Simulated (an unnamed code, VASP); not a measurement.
BaSr2O2 in VASP and in the unnamed code

The input INCAR:

```
SYSTEM = BaSr2O2
PREC     = Accurate       ! precision mode
ENCUT    = 520            ! plane-wave cutoff, eV
EDIFF    = 1E-7           ! SCF threshold, eV
ISMEAR   = 0              ! smearing method
SIGMA    = 0.1            ! smearing width, eV
LREAL    = .FALSE.        ! projectors in reciprocal space
LASPH    = .TRUE.         ! aspherical terms in the spheres
NELM     = 80             ! most SCF steps
ALGO     = Normal         ! electronic algorithm
ISIF     = 2              ! what is computed and relaxed
LWAVE    = .FALSE.        ! write WAVECAR
LCHARG   = .FALSE.        ! write CHGCAR
GGA      = PE             ! functional
NBANDS   = 29             ! bands
```

Contents of KPOINTS:

```
regular mesh
0
G
  6 6 6
  0 0 0
```

POSCAR

```
BaSr2O2
1.0
   -2.2926225892      2.2926225892      5.5616367402
    2.2926225892     -2.2926225892      5.5616367402
    2.2926225892      2.2926225892     -5.5616367402
Ba Sr O
1 2 2
Direct
    0.0000000000      0.0000000000      0.0000000000
    0.3711000000      0.3711000000      0.0000000000
    0.6289000000      0.6289000000      0.0000000000
    0.2500000000      0.7500000000      0.5000000000
    0.7500000000      0.2500000000      0.5000000000
```

Input for the unnamed code:

```yaml
crystal:
  lattice:
    - [-2.2926225892, 2.2926225892, 5.5616367402]
    - [2.2926225892, -2.2926225892, 5.5616367402]
    - [2.2926225892, 2.2926225892, -5.5616367402]
  atoms:
    - { symbol: Ba, position: [0.0, 0.0, 0.0] }
    - { symbol: Sr, position: [0.3711, 0.3711, 0.0] }
    - { symbol: Sr, position: [0.6289, 0.6289, 0.0] }
    - { symbol: O, position: [0.25, 0.75, 0.5] }
    - { symbol: O, position: [0.75, 0.25, 0.5] }
basis:
  ecutwfc: 420
kpoints:
  mp_grid: { grid: [6, 6, 6] }
hamiltonian:
  xc: pbe
scf:
  occupations: { method: gaussian, width: 0.1 }
  lower_state_search: "off"
output:
  forces: true
  stress: true
  eigenvalues: true
```

Alike in both runs: task single point; functional PBE; k mesh 6 × 6 × 6; occupations gaussian, width 0.1 eV; no spin polarisation.

|  | VASP | unnamed code |
| --- | --- | --- |
| version | VASP 6.6.1 | unnamed code |
| potentials or method | VASP PAW PBE potentials, release 64 (Ba_sv, Sr_sv, O) | scalar-relativistic, plane waves, PAW |
| plane-wave cutoff (eV) | 520 | 420 |
| valence electrons in the cell | 42 | 42 |

The unnamed code gave:

| Quantity | Value |
| --- | --- |
| gap on the k mesh at the Fermi level (eV) | none |
| pressure (GPa) | -2.0 |
| traceless stress, the component that is largest in VASP (GPa) | -1.78 |
| rms of the force components (eV/Å) | 1.937 |

**Question.** Estimate VASP's values.

**Answer.** gap on the k mesh at the Fermi level (eV): none; pressure (GPa): -1.6; traceless stress, the component that is largest in VASP (GPa): -1.72; rms of the force components (eV/Å): 1.947.

Atom by atom the forces differ by 0.010 eV/Å (rms over components). A gap of «none» marks a metal or a gap that the smearing closes. The functional is the same, so the differences come from potentials, cutoffs and numerics.

Spin-orbit coupling is off throughout.

Run times:

|  | VASP | unnamed code |
| --- | --- | --- |
| wall time | not given | 6.3 s |
| run on | 1 core | 1 thread |
| processor | Intel Xeon 6975P-C (Granite Rapids) | Arm Neoverse V1 |
| launch command | `mpirun -np 1 vasp_std > vasp.out` | `dft run input.yaml --threads 1 --pin off --max-ram 2560MiB --backend cpu --events-out ev --progress --plain --runs-dir out` |

Each run was timed once on a host shared with other jobs, which can slow it. A time includes anything else that the run computed. The unnamed code was a development build. These times show the scale of the cost.
